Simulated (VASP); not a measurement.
Write the native input for VASP 6.6.1 that does the following.

```
Task                   : relaxation of cell and atoms
Functional             : PBE
Potentials or basis    : VASP PAW PBE potentials, release 64 (Zr_sv, Ta_pv, N)
Cutoff                 : 600 eV
k mesh                 : 3 × 3 × 3
Occupations            : gaussian, width 0.15 eV
Spin                   : no spin polarisation
Dipole correction      : no
Further INCAR settings : ALGO = Normal; EDIFF = 1e-07; IBRION = 2; EDIFFG = -0.08; NSW = 36; ISIF = 3
```

The structure of ZrTa2N4 lies in POSCAR:

```
ZrTa2N4
1.0
    4.4400000000      0.0000000000      0.0000000000
    0.0000000000      4.4400000000      0.0000000000
    0.0000000000      0.0000000000      4.4400000000
Zr Ta N
1 2 4
Direct
    0.5000000000      0.5000000000      0.0000000000
    0.0000000000      0.5000000000      0.5000000000
    0.5000000000      0.0000000000      0.5000000000
    0.5000000000      0.5000000000      0.5000000000
    0.0000000000      0.0000000000      0.5000000000
    0.0000000000      0.5000000000      0.0000000000
    0.5000000000      0.0000000000      0.0000000000
```

One way to write it, as run:

INCAR

```
  PREC = Accurate
  ENCUT = 600
  EDIFF = 1E-7
  ISMEAR = 0
  SIGMA = 0.15
  LREAL = False
  LASPH = True
  NELM = 120
  ALGO = Normal
  ISIF = 3
  LWAVE = False
  LCHARG = False
  GGA = PE
  IBRION = 2
  NSW = 36
  EDIFFG = -0.08
  GGA_COMPAT = False
  NELMIN = 4
```

KPOINTS

```
Automatic mesh
0
Gamma
  3 3 3
```

Potentials or basis: VASP PAW PBE potentials, release 64 (Zr_sv, Ta_pv, N).

Launch:

```console
$ cat potpaw_PBE.64/Zr_sv/POTCAR potpaw_PBE.64/Ta_pv/POTCAR potpaw_PBE.64/N/POTCAR > POTCAR
$ mpirun -np 1 vasp_std > vasp.out
```

It gave:

* Relaxed volume: 11.85 Å³/atom
* Relaxed cell: a = 4.391 Å, b = 4.391 Å, c = 4.303 Å, α = 90.00°, β = 90.00°, γ = 90.00°
* Space group after relaxing (to 0.1 Å): P4/mmm (No. 123)
* Energy gained by relaxing: 33.0 meV/atom
* Ionic steps: 7
* Pressure after relaxing: 0.4 GPa
* Band gap on the k mesh: zero (bands 27 and 28 overlap by 1.69 eV)

Caveat: the k points lie up to 0.49 Å⁻¹ apart in the final cell, too coarse for converged energies and pressures of a metal; spin-orbit coupling is left out, which moves the levels of the heavy elements.

Run time: 110 s on 1 thread of Intel(R) Xeon(R) Processor (Emerald Rapids), on a shared host, peak memory 0.23 GiB.
